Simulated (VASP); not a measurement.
# BaZrO3 (Pm-3m) in VASP: single point with PBE+U

Aim: the single point of BaZrO3 with PBE+U.

All numbers are computed with VASP 6.6.1; they aren't measurements. Logs are shortened: lines on timing, memory, paths and dates and some standing lists are left out, and cuts for length are marked.

## 1. The cell of the first run

It takes space group Pm-3m (No. 221, cubic). The conventional cell has a = 4.227 Å, b = 4.227 Å, c = 4.227 Å, α = 90.00°, β = 90.00°, γ = 90.00°. Ba (site symmetry m-3m) has 12 O at 2.99 Å and 8 Zr at 3.66 Å within 3.9 Å. Zr (site symmetry m-3m) has 6 O at 2.11 Å within 2.8 Å. O (site symmetry 4/mmm) has 2 Zr at 2.11 Å within 2.8 Å.

## 2. Single point, PBE+U, non-collinear spin, zero start, spin-orbit coupling

Input file INCAR:

```
SYSTEM = BaZrO3
  PREC = Accurate
  ENCUT = 520
  EDIFF = 1E-6
  ISMEAR = 0
  SIGMA = 0.05
  LREAL = .FALSE.
  LASPH = .TRUE.
  NELM = 150
  ALGO = Normal
  ISIF = 2
  LWAVE = .FALSE.
  LCHARG = .FALSE.
  MAGMOM = 0 0 0 0 0 0 0 0 0 0 0 0 0 0 0
  LORBIT = 11
  LSORBIT = .TRUE.
  GGA_COMPAT = .FALSE.
  LORBMOM = .TRUE.
  LMAXMIX = 4
  LDAU = .TRUE.
  LDAUTYPE = 2
  LDAUL = -1 2 -1
  LDAUU = 0 6 0
  LDAUJ = 0 0 0
  LDAUPRINT = 1
  GGA = PE
  NBANDS = 55
```

Input file KPOINTS:

```
Automatic mesh
0
G
  6 6 6
  0 0 0
```

Input file POSCAR:

```
BaZrO3
1.0
    4.2271748875      0.0000000000      0.0000000000
    0.0000000000      4.2271748875      0.0000000000
    0.0000000000      0.0000000000      4.2271748875
Ba Zr O
1 1 3
Direct
    0.0000000000      0.0000000000      0.0000000000
    0.5000000000      0.5000000000      0.5000000000
    0.0000000000      0.5000000000      0.5000000000
    0.5000000000      0.5000000000      0.0000000000
    0.5000000000      0.0000000000      0.5000000000
```

Potentials or basis: VASP PAW PBE potentials, release 64 (Ba_sv, Zr_sv, O).

Command:

```console
$ cat potpaw_PBE.64/Ba_sv/POTCAR potpaw_PBE.64/Zr_sv/POTCAR potpaw_PBE.64/O/POTCAR > POTCAR
$ mpirun -np 1 vasp_ncl > vasp.out
```

OUTCAR:

```text
SYSTEM = BaZrO3
   PREC = Accurate
   ENCUT = 520
   EDIFF = 1E-6
   ISMEAR = 0
   LREAL = .FALSE.
   LASPH = .TRUE.
   NELM = 150
   ISIF = 2
   LORBIT = 11
   LSORBIT = .TRUE.
   GGA = PE

 ion  position               nearest neighbor table
   1  0.000  0.000  0.000-   3 2.99   4 2.99   5 2.99   3 2.99   5 2.99   3 2.99   4 2.99   3 2.99
                             4 2.99   5 2.99   5 2.99   4 2.99   2 3.66   2 3.66   2 3.66   2 3.66
   2  0.500  0.500  0.500-   3 2.11   4 2.11   5 2.11   4 2.11   5 2.11   3 2.11   1 3.66   1 3.66
                             1 3.66   1 3.66   1 3.66   1 3.66   1 3.66   1 3.66
   3  0.000  0.500  0.500-   2 2.11   2 2.11   1 2.99   1 2.99   1 2.99   1 2.99
   4  0.500  0.500  0.000-   2 2.11   2 2.11   1 2.99   1 2.99   1 2.99   1 2.99
   5  0.500  0.000  0.500-   2 2.11   2 2.11   1 2.99   1 2.99   1 2.99   1 2.99

  LATTYP: Found a simple cubic cell.
 ALAT       =     4.2271748875

  Lattice vectors:

 A1 = (   4.2271748875,   0.0000000000,   0.0000000000)
 A2 = (   0.0000000000,   4.2271748875,   0.0000000000)
 A3 = (   0.0000000000,   0.0000000000,   4.2271748875)

Analysis of symmetry for initial positions (statically):
=====================================================================
 Subroutine PRICEL returns:
 Original cell was already a primitive cell.

 Routine SETGRP: Setting up the symmetry group for a
 simple cubic supercell.

 Subroutine GETGRP returns: Found 48 space group operations
 (whereof 48 operations were pure point group operations)
 out of a pool of 48 trial point group operations.

The static configuration has the point symmetry O_h .

Analysis of symmetry for dynamics (positions and initial velocities):
=====================================================================
 Subroutine PRICEL returns:
 Original cell was already a primitive cell.

 Routine SETGRP: Setting up the symmetry group for a
 simple cubic supercell.

 Subroutine GETGRP returns: Found 48 space group operations
 (whereof 48 operations were pure point group operations)
 out of a pool of 48 trial point group operations.

The dynamic configuration has the point symmetry O_h .

Analysis of structural, dynamic, and magnetic symmetry:
=====================================================================
 Subroutine PRICEL returns:
 Original cell was already a primitive cell.

 Routine SETGRP: Setting up the symmetry group for a
 simple cubic supercell.

 Subroutine GETGRP returns: Found 48 space group operations
 (whereof 48 operations were pure point group operations)
 out of a pool of 48 trial point group operations.

The overall configuration has the point symmetry O_h .

 Subroutine INISYM returns: Found 48 space group operations
 (whereof 48 operations are pure point group operations),
 and found     1 'primitive' translations

----------------------------------------------------------------------------------------

                                     Primitive cell

  volume of cell :      75.5354

  direct lattice vectors                    reciprocal lattice vectors
     4.227174888  0.000000000  0.000000000     0.236564615  0.000000000  0.000000000
     0.000000000  4.227174888  0.000000000     0.000000000  0.236564615  0.000000000
     0.000000000  0.000000000  4.227174888     0.000000000  0.000000000  0.236564615

  length of vectors
     4.227174888  4.227174888  4.227174888     0.236564615  0.236564615  0.236564615

  position of ions in fractional coordinates (direct lattice)
     0.000000000  0.000000000  0.000000000
     0.500000000  0.500000000  0.500000000
     0.000000000  0.500000000  0.500000000
     0.500000000  0.500000000  0.000000000
     0.500000000  0.000000000  0.500000000

  ion indices of the primitive-cell ions
   primitive index   ion index
                 1           1
                 2           2
                 3           3
                 4           4
                 5           5

[... 175 lines left out ...]
 val. band max:        3.8254915568   @ k =   0.5000   0.5000   0.5000
 cond. band min:       7.7795085785   @ k =   0.0000   0.0000   0.0000
 fundamental gap:      3.9540170217
 Fermi energy:         4.1894002838

 k-point     1 :       0.0000    0.0000    0.0000
  band No.  band energies     occupation
      1     -44.5186      1.00000
      2     -44.5186      1.00000
      3     -23.7122      1.00000
      4     -23.7122      1.00000
      5     -22.0064      1.00000
      6     -22.0064      1.00000
[... 1089 lines left out ...]
     51      11.7870      0.00000
     52      11.7870      0.00000
 [bands above 52 left out]

------------------------ aborting loop because EDIFF is reached ----------------------------------------

  FORCE on cell =-STRESS in cart. coord.  units (eV):
  Direction    XX          YY          ZZ          XY          YZ          ZX
  --------------------------------------------------------------------------------------
  -------------------------------------------------------------------------------------
  Total        3.1388678      3.1388678      3.1388678     -0.0000000     -0.0000000      0.0000000
  in kB       66.5783386     66.5783386     66.5783386     -0.0000000     -0.0000000      0.0000000
  external PRESSURE =      66.5783386 kB  Pullay stress =       0.0000000 kB

 VOLUME and BASIS-vectors are now :
 -----------------------------------------------------------------------------
  energy-cutoff  :      520.00
  volume of cell :       75.54
      direct lattice vectors                 reciprocal lattice vectors
     4.227174888  0.000000000  0.000000000     0.236564615  0.000000000  0.000000000
     0.000000000  4.227174888  0.000000000     0.000000000  0.236564615  0.000000000
     0.000000000  0.000000000  4.227174888     0.000000000  0.000000000  0.236564615

 POSITION                                       TOTAL-FORCE (eV/Angst)
 -----------------------------------------------------------------------------------
      0.00000      0.00000      0.00000         0.000000      0.000000      0.000000
      2.11359      2.11359      2.11359         0.000000      0.000000      0.000000
      0.00000      2.11359      2.11359         0.000000      0.000000      0.000000
      2.11359      2.11359      0.00000         0.000000      0.000000      0.000000
      2.11359      0.00000      2.11359         0.000000      0.000000      0.000000
 -----------------------------------------------------------------------------------
    total drift:                                0.000000     -0.000000     -0.000000

  FREE ENERGIE OF THE ION-ELECTRON SYSTEM (eV)
  ---------------------------------------------------
  free  energy   TOTEN  =       -38.7020200804 eV

  energy  without entropy=      -38.7020200804  energy(sigma->0) =      -38.70202008

 orbital moment (x)

 # of ion     p       d       tot
 ----------------------------------------
  1         0.000  -0.000  -0.000
  2         0.000   0.000   0.000
  3         0.000   0.000   0.000
  4         0.000   0.000   0.000
  5        -0.000   0.000  -0.000
 ----------------------------------------
            0.000  -0.000  -0.000

 orbital moment (y)

 # of ion     p       d       tot
 ----------------------------------------
  1        -0.000   0.000   0.000
  2         0.000  -0.000  -0.000
  3        -0.000   0.000  -0.000
  4        -0.000   0.000  -0.000
  5         0.000   0.000   0.000
 ----------------------------------------
           -0.000  -0.000  -0.000

 orbital moment (z)

 # of ion     p       d       tot
 ----------------------------------------
  1         0.000   0.000   0.000
  2         0.000   0.000   0.000
  3         0.000   0.000   0.000
  4         0.000   0.000   0.000
  5         0.000   0.000   0.000
 ----------------------------------------
            0.000   0.000   0.000

 Spin-Orbit-Coupling matrix elements

 Ion:    1  E_soc:     -0.3849033
 l=   1
     0.0000000    -0.0640075    -0.0640075
    -0.0640075     0.0000000    -0.0640075
    -0.0640075    -0.0640075     0.0000000
 l=   2
     0.0000000    -0.0000322     0.0000000    -0.0000322    -0.0001109
    -0.0000322     0.0000000    -0.0000831    -0.0000322    -0.0000277
     0.0000000    -0.0000831     0.0000000    -0.0000831     0.0000000
    -0.0000322    -0.0000322    -0.0000831     0.0000000    -0.0000277
    -0.0001109    -0.0000277     0.0000000    -0.0000277     0.0000000
 l=   3
     0.0000000     0.0000000     0.0000000     0.0000000     0.0000000     0.0000000     0.0000000
     0.0000000     0.0000000     0.0000000     0.0000000     0.0000000     0.0000000     0.0000000
     0.0000000     0.0000000     0.0000000     0.0000000     0.0000000     0.0000000     0.0000000
     0.0000000     0.0000000     0.0000000     0.0000000     0.0000000     0.0000000     0.0000000
[... 69 lines left out ...]
 l=   2
     0.0000000     0.0000000     0.0000000     0.0000000     0.0000000
     0.0000000     0.0000000     0.0000000     0.0000000     0.0000000
     0.0000000     0.0000000     0.0000000     0.0000000     0.0000000
     0.0000000     0.0000000     0.0000000     0.0000000     0.0000000
     0.0000000     0.0000000     0.0000000     0.0000000     0.0000000
 l=   3
     0.0000000     0.0000000     0.0000000     0.0000000     0.0000000     0.0000000     0.0000000
     0.0000000     0.0000000     0.0000000     0.0000000     0.0000000     0.0000000     0.0000000
     0.0000000     0.0000000     0.0000000     0.0000000     0.0000000     0.0000000     0.0000000
     0.0000000     0.0000000     0.0000000     0.0000000     0.0000000     0.0000000     0.0000000
     0.0000000     0.0000000     0.0000000     0.0000000     0.0000000     0.0000000     0.0000000
     0.0000000     0.0000000     0.0000000     0.0000000     0.0000000     0.0000000     0.0000000
     0.0000000     0.0000000     0.0000000     0.0000000     0.0000000     0.0000000     0.0000000

 total charge

# of ion       s       p       d       tot
------------------------------------------
    1        2.001   5.629   0.266   7.897
    2        2.206   6.093   1.138   9.437
    3        1.559   3.504   0.000   5.063
    4        1.559   3.504   0.000   5.063
    5        1.559   3.504   0.000   5.063
--------------------------------------------------
tot          8.884  22.234   1.405  32.522

 magnetization (x)

# of ion       s       p       d       tot
------------------------------------------
    1        0.000   0.000  -0.000  -0.000
    2        0.000  -0.000   0.000  -0.000
    3        0.000  -0.000   0.000  -0.000
    4       -0.000  -0.000   0.000  -0.000
    5        0.000  -0.000   0.000  -0.000
--------------------------------------------------
tot          0.000  -0.000  -0.000  -0.000

 magnetization (y)

# of ion       s       p       d       tot
------------------------------------------
    1        0.000   0.000   0.000   0.000
    2        0.000  -0.000   0.000   0.000
    3       -0.000  -0.000   0.000  -0.000
    4       -0.000  -0.000   0.000  -0.000
    5       -0.000   0.000   0.000   0.000
--------------------------------------------------
tot         -0.000  -0.000   0.000  -0.000

 magnetization (z)

# of ion       s       p       d       tot
------------------------------------------
    1        0.000   0.000  -0.000  -0.000
    2       -0.000  -0.000   0.000   0.000
    3        0.000  -0.000   0.000  -0.000
    4       -0.000  -0.000   0.000  -0.000
    5       -0.000  -0.000   0.000  -0.000
--------------------------------------------------
tot         -0.000  -0.000  -0.000  -0.000
```

Wall time 73 s (1 thread of Intel Xeon 6975P-C (Granite Rapids), shared host); peak memory 0.37 GiB.

What came out:

```yaml
Free_energy: -38.7020 eV
Pressure: 6.7 GPa
Net_moment: 0.00 μB per cell
Valence_electrons_inside_the_program's_atomic_spheres: Ba 7.90; Zr 9.44; O 5.06
```

Moments on the atoms (μB; x, y, z):
```
Ba  0.00 0.00 0.00
Zr  0.00 0.00 0.00
O   0.00 0.00 0.00
O   0.00 0.00 0.00
O   0.00 0.00 0.00
```

Caveat: the cell stands under pressure. The state reached can hang on the start; a lower one may exist.
